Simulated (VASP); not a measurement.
# TaAs (I4_1md) in VASP: single point with r2SCAN

Aim: the single point of TaAs with r2SCAN.

Everything below comes from runs of VASP 6.6.1. Logs are shortened: lines on timing, memory, paths and dates and some standing lists are left out, and cuts for length are marked.

### 1 The cell of the first run

The structure is tetragonal, space group I4_1md (No. 109). The conventional cell has a = 3.479 Å, b = 3.479 Å, c = 11.920 Å, α = 90.00°, β = 90.00°, γ = 90.00°. Ta (site symmetry 2mm) has 6 As at 2.64 to 2.65 Å and 8 Ta at 3.45 to 3.48 Å within 3.5 Å. Within 3.5 Å of As (site symmetry 2mm) lie 6 Ta at 2.64 to 2.65 Å and 8 As at 3.45 to 3.48 Å.

### 2 Single point, r2SCAN (18.04 Å³/atom)

Input file POSCAR:

```
TaAs
1.0
   -1.7397000355      1.7397000355      5.9598459034
    1.7397000355     -1.7397000355      5.9598459034
    1.7397000355      1.7397000355     -5.9598459034
Ta As
2 2
Direct
    0.4998090252      0.9998090252      0.5000000000
    0.7498090252      0.7498090252      0.0000000000
    0.0827903948      0.5827903948      0.5000000000
    0.3327903948      0.3327903948      0.0000000000
```

Input file INCAR.step1:

```
PREC = Accurate ; ENCUT = 520
ISMEAR = 0 ; SIGMA = 0.05
LREAL = F ; LASPH = T
NELM = 100 ; NBANDS = 24
GGA = PE ; ALGO = Normal
EDIFF = 1E-4 ; LWAVE = T
LCHARG = F
```

Input file INCAR.step2:

```
PREC = Accurate ; ENCUT = 520
EDIFF = 1E-7 ; ISMEAR = 0
SIGMA = 0.05 ; LREAL = F
LASPH = T ; NELM = 100
ALGO = Normal ; ISIF = 2
LWAVE = F ; LCHARG = F
METAGGA = R2SCAN ; LMIXTAU = T
NBANDS = 24 ; ISTART = 1
```

Input file KPOINTS:

```
regular mesh
0
Gamma
  16 16 16
```

Potentials or basis: VASP PAW PBE potentials, release 64 (Ta_pv, As).

The run is started by

```
$ cat potpaw_PBE.64/Ta_pv/POTCAR potpaw_PBE.64/As/POTCAR > POTCAR
$ cp INCAR.step1 INCAR
$ mpirun -np 1 vasp_std > vasp.out
$ cp INCAR.step2 INCAR
$ mpirun -np 1 vasp_std > vasp.out
```

OUTCAR:

```text
PREC = Accurate
   ENCUT = 520
   EDIFF = 1E-7
   ISMEAR = 0
   LREAL = F
   LASPH = T
   NELM = 100
   ISIF = 2
   METAGGA = R2SCAN
   ISTART = 1

 ion  position               nearest neighbor table
   1  0.500  1.000  0.500-   4 2.64   4 2.64   3 2.65   3 2.65   3 2.65   3 2.65   2 3.45   2 3.45
                             2 3.45   2 3.45
   2  0.750  0.750  0.000-   3 2.64   3 2.64   4 2.65   4 2.65   4 2.65   4 2.65   1 3.45   1 3.45
                             1 3.45   1 3.45
   3  0.083  0.583  0.500-   2 2.64   2 2.64   1 2.65   1 2.65   1 2.65   1 2.65
   4  0.333  0.333  0.000-   1 2.64   1 2.64   2 2.65   2 2.65   2 2.65   2 2.65

  LATTYP: Found a body centered tetragonal cell.
 ALAT       =     3.4794000710
 C/A-ratio  =     3.4257893785

  Lattice vectors:

 A1 = (  -1.7397000355,   1.7397000355,   5.9598459034)
 A2 = (   1.7397000355,  -1.7397000355,   5.9598459034)
 A3 = (   1.7397000355,   1.7397000355,  -5.9598459034)

Analysis of symmetry for initial positions (statically):
=====================================================================
 Subroutine PRICEL returns:
 Original cell was already a primitive cell.

 Routine SETGRP: Setting up the symmetry group for a
 body centered tetragonal supercell.

 Subroutine GETGRP returns: Found  8 space group operations
 (whereof  4 operations were pure point group operations)
 out of a pool of 16 trial point group operations.

The static configuration has the point symmetry C_2v.
 The point group associated with its full space group is C_4v.

Analysis of symmetry for dynamics (positions and initial velocities):
=====================================================================
 Subroutine PRICEL returns:
 Original cell was already a primitive cell.

 Routine SETGRP: Setting up the symmetry group for a
 body centered tetragonal supercell.

 Subroutine GETGRP returns: Found  8 space group operations
 (whereof  4 operations were pure point group operations)
 out of a pool of 16 trial point group operations.

The dynamic configuration has the point symmetry C_2v.
 The point group associated with its full space group is C_4v.

 Subroutine INISYM returns: Found  8 space group operations
 (whereof  4 operations are pure point group operations),
 and found     1 'primitive' translations

----------------------------------------------------------------------------------------

                                     Primitive cell

  volume of cell :      72.1512
[... 93 lines left out ...]
   EDIFF  = 0.1E-06   stopping-criterion for ELM
   LREAL  =      F    real-space projection
   EDIFFG = 0.1E-05   stopping-criterion for IOM
   NSW    =      0    number of steps for IOM
   IBRION =     -1    ionic relax: 0-MD 1-quasi-New 2-CG
   NFREE  =      0    steps in history (QN), initial steepest desc. (CG)
   ISIF   =      2    stress and relaxation
   ISYM   =      2    0-nonsym 1-usesym 2-fastsym
   POTIM  = 0.5000    time-step for ionic-motion
   TEBEG  =    0.0;   TEEND  =   0.0 temperature during run
   PSTRESS=    0.0 pullay stress
   NELECT =      32.0000    total number of electrons
   NUPDOWN=      -1.0000    fix difference up-down
   EMIN   =  10.00;   EMAX   =-10.00  energy-range for DOS
   EFERMI =   0.00;   METHOD = LEGACY
   ISMEAR =     0;   SIGMA  =   0.05  broadening in eV -4-tet -1-fermi 0-gaus
   EFERMI_NEDOS =   21; number of points for ismear=-14 and -15
   IALGO  =     38    algorithm
   IMIX   =      4    mixing-type and parameters
     AMIX     =   0.40;   BMIX     =  1.00
     AMIX_MAG =   1.60;   BMIX_MAG =  1.00
  volume/ion in A,a.u.               =      18.04       121.73
  Fermi-wavevector in a.u.,A,eV,Ry     =   1.248467  2.359260 21.206975  1.558669
  Thomas-Fermi vector in A             =   2.382552
   LORBIT       =      0    0 simple, 1 ext, 2 COOP (PROOUT), +10 PAW based schemes
   METAGGA = R2SCAN    functional components
   LHFCALC =     F    Hartree Fock is set to
   AEXX    =    0.0000 exact exchange contribution
   IVDW    =     0    specifies the selected vdW correction
   LEPSILON=     F    determine dielectric tensor
   LRPA    =     F    only Hartree local field effects (RPA)
 non-spin polarized calculation
 Gauss-broadening in eV      SIGMA  =   0.05
  energy-cutoff  :      520.00
  volume of cell :       72.15
 maximum number of plane-waves:      1978
   NGX = 23   NGY = 23   NGZ = 23

 number of electron      31.9999999 magnetization

 Free energy of the ion-electron system (eV)
  ---------------------------------------------------
  ext. energy  EPLUGINS =         0.00000000
  ---------------------------------------------------
  free energy    TOTEN  =      -129.03436748 eV

  energy without entropy =     -129.03393213  energy(sigma->0) =     -129.03414980

 E-fermi :   6.6006     XC(G=0): -12.5309

 val. band max:        6.5957804217   @ k =  -0.1875   0.3750   0.1875
 cond. band min:       6.6184698429   @ k =  -0.3750   0.3750   0.3750
 fundamental gap:      0.0226894212
 Fermi energy:         6.6005990980

 k-point     1 :       0.0000    0.0000    0.0000
  band No.  band energies     occupation
      1     -29.8122      2.00000
      2     -29.7778      2.00000
      3     -29.7778      2.00000
      4     -29.6393      2.00000
      5     -29.6393      2.00000
      6     -29.5985      2.00000
[... 637 lines left out ...]
     23      10.4989      0.00000
     24      10.5922      0.00000

 [... further k-points ...]

------------------------ aborting loop because EDIFF is reached ----------------------------------------

  FORCE on cell =-STRESS in cart. coord.  units (eV):
  Direction    XX          YY          ZZ          XY          YZ          ZX
  --------------------------------------------------------------------------------------
  -------------------------------------------------------------------------------------
  Total       -2.8256318     -2.8256318     -2.8509813      0.0000000      0.0000000      0.0000000
  in kB      -62.7454720    -62.7454720    -63.3083777      0.0000000      0.0000000      0.0000000
  external PRESSURE =     -62.9331072 kB  Pullay stress =       0.0000000 kB

 VOLUME and BASIS-vectors are now :
 -----------------------------------------------------------------------------
  energy-cutoff  :      520.00
  volume of cell :       72.15
      direct lattice vectors                 reciprocal lattice vectors
    -1.739700036  1.739700036  5.959845903     0.000000000  0.287405869  0.083894787
     1.739700036 -1.739700036  5.959845903     0.287405869  0.000000000  0.083894787
     1.739700036  1.739700036 -5.959845903     0.287405869  0.287405869  0.000000000

 POSITION                                       TOTAL-FORCE (eV/Angst)
 -----------------------------------------------------------------------------------
      1.73970      0.00000      5.95757        -0.000000     -0.000000      0.001139
      0.00000      0.00000      8.93749        -0.000000     -0.000000      0.001139
      1.73970      0.00000      0.98684         0.000000     -0.000000     -0.001139
      0.00000      0.00000      3.96676        -0.000000      0.000000     -0.001139
 -----------------------------------------------------------------------------------
    total drift:                                0.000001      0.000001     -0.000065

  FREE ENERGIE OF THE ION-ELECTRON SYSTEM (eV)
  ---------------------------------------------------
  free  energy   TOTEN  =      -129.0343674764 eV

  energy  without entropy=     -129.0339321318  energy(sigma->0) =     -129.03414980
```

OUTCAR.step1:

```text
PREC = Accurate
   ENCUT = 520
   ISMEAR = 0
   LREAL = F
[... 881 lines left out ...]
      1.73970      0.00000      5.95757         0.000000      0.000000      0.017343
      0.00000      0.00000      8.93749         0.000000      0.000000      0.017343
      1.73970      0.00000      0.98684         0.000000      0.000000     -0.017343
      0.00000      0.00000      3.96676        -0.000000     -0.000000     -0.017343
 -----------------------------------------------------------------------------------
    total drift:                                0.000000      0.000000     -0.000867

  FREE ENERGIE OF THE ION-ELECTRON SYSTEM (eV)
  ---------------------------------------------------
  free  energy   TOTEN  =       -35.0967896305 eV

  energy  without entropy=      -35.0963077137  energy(sigma->0) =      -35.09654867
```

Wall time 2.2 h (1 thread of Oxide Virtual Turin-like, shared host); peak memory 0.73 GiB.

Results:

```yaml
Free_energy: -129.0344 eV
Pressure: -6.3 GPa
Band_gap_on_the_k_mesh: zero (bands 16 and 17 overlap by 0.07 eV)
```

Caveat: the cell stands under tension; the PAW data sets were made with another functional, which shifts forces and pressure a little; spin-orbit coupling is left out, which moves the levels of the heavy elements.

The gap in the log of VASP goes by the Fermi energy; the results here count the filled bands.